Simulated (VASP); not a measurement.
Runs of VASP 6.6.1 on SnSe. The structure is that of space group I4/mmm (No. 139), or close to it. The cells are those of the table. 

```tsv
cell	gap on the mesh (eV)	pressure (GPa)
a = 4.363, b = 4.363, c = 6.544 Å, 4 atoms	0.13	-3.4
a = 4.222, b = 4.222, c = 6.831 Å, 4 atoms	(b)	-1.6
a = 4.292, b = 4.292, c = 6.831 Å, 4 atoms	(a)	-3.2
a = 4.363, b = 4.363, c = 6.831 Å, 4 atoms	0.09	(c)
```

Alike in all rows: task single point; level PBE+D3(BJ); potentials or basis VASP PAW PBE potentials, release 64 (Sn_d, Se); no spin polarisation; k mesh 8 × 8 × 6; cutoff (eV) 520; smearing gaussian 0.03 eV.

Problem. Estimate the missing entries.

Solution. (a) 0.19; (b) 0.11; (c) -5.8.

Caveats: semilocal functionals underestimate gaps, and a narrow one can read as zero; spin-orbit coupling is left out, which moves the levels of the heavy elements; the cell stands under tension (at least some runs); the stress differs along the axes, from -7 to 1 GPa (at least some runs); the stress differs along the axes, from -7 to -1 GPa (at least some runs).

A k mesh can miss the band edges, and the runs leave out spin-orbit coupling on Se, Sn.

Time and hardware: 4 timed runs behind this (PBE+D3(BJ) single point; inputs of 4 atoms) took 2.4 to 2.8 min of wall time each, on one MPI rank of virtual AMD Turin. Launch command: `mpirun -np 1 vasp_std > vasp.out`. The hosts were shared with other jobs.
